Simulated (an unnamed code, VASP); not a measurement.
**Two plane-wave programs on CdTeSe4**

File INCAR:

```
SYSTEM = CdTeSe4
ALGO = Normal
EDIFF = 1E-7
EDIFFG = -0.04
ENCUT = 500
GGA = PE
GGA_COMPAT = .False.
IBRION = 2
ISIF = 3
ISMEAR = 0
LASPH = .True.
LCHARG = .False.
LREAL = .False.
LWAVE = .False.
NELM = 120
NELMIN = 4
NSW = 90
PREC = Accurate
SIGMA = 0.1
```

Contents of KPOINTS:

```
k-points
0
Gamma
  4 4 4
  0 0 0
```

POSCAR

```
CdTeSe4
1.0
    0.0000000000      4.5426143500      4.5426143500
    4.5426143500      0.0000000000      4.5426143500
    4.5426143500      4.5426143500      0.0000000000
Cd Te Se
1 1 4
Direct
    0.2500000000      0.2500000000      0.2500000000
    0.0000000000      0.0000000000      0.0000000000
    0.6252736500      0.6252736500      0.1241790400
    0.6252736500      0.6252736500      0.6252736500
    0.1241790400      0.6252736500      0.6252736500
    0.6252736500      0.1241790400      0.6252736500
```

Input for the unnamed code:

```yaml
crystal:
  lattice:
    - [0.0, 4.54261435, 4.54261435]
    - [4.54261435, 0.0, 4.54261435]
    - [4.54261435, 4.54261435, 0.0]
  atoms:
    - { symbol: Cd, position: [0.25, 0.25, 0.25] }
    - { symbol: Te, position: [0.0, 0.0, 0.0] }
    - { symbol: Se, position: [0.62527365, 0.62527365, 0.12417904] }
    - { symbol: Se, position: [0.62527365, 0.62527365, 0.62527365] }
    - { symbol: Se, position: [0.12417904, 0.62527365, 0.62527365] }
    - { symbol: Se, position: [0.62527365, 0.12417904, 0.62527365] }
basis:
  ecutwfc: 420
kpoints:
  mp_grid: { grid: [4, 4, 4] }
hamiltonian:
  xc: pbe
scf:
  occupations: { method: gaussian, width: 0.1 }
  lower_state_search: "off"
output:
  forces: true
  stress: true
  eigenvalues: true
relax:
  adjacent_minimum: "off"
  f_tol: 0.04
  max_steps: 70
  cell: { stress_tol: 0.4 }
```

Change from the starting cell: species swapped into the ZrScFe4 type (F-43m, No. 216).

Alike in both runs: task relaxation of cell and atoms; functional PBE; k mesh 4 × 4 × 4; occupations gaussian, width 0.1 eV; no spin polarisation.

```csv
,VASP,unnamed code
version,VASP 6.6.1,unnamed code
potentials or method,"VASP PAW PBE potentials, release 64 (Cd, Te, Se), cutoff 500 eV","scalar-relativistic, plane waves, PAW"
valence electrons in the cell,42,100
```

|  | VASP | unnamed code | unnamed code less VASP |
| --- | --- | --- | --- |
| gap on the k mesh at the Fermi level, each at its own relaxed structure (eV) | none | none | - |
| relaxed volume (Å³/atom) | 24.00 | 24.00 | +0.001 |
| relaxed cell length with the largest relative difference (Å) | 5.883 | 5.883 | +0.0001 |

A gap of «none» marks a metal or a gap that the smearing closes. VASP's potentials hold 42 valence electrons a cell and the unnamed code's 100, so a difference there can come from the potentials and not from the codes.

Neither program's run includes spin-orbit coupling. Noted on VASP's run: the volume moved by over 15 %.

Cost of the runs:

- unnamed code: 98 s of wall time on 1 thread of an Intel Xeon at 2.7 GHz, started by `dft run input.yaml --threads 1 --pin off --max-ram 2560MiB --backend cpu --events-out ev --progress --plain --runs-dir out`.

Each time is that of a single run on a shared host, so it is rough. The unnamed code's time covers its whole relaxation, of 10 steps. The unnamed code was a development build.
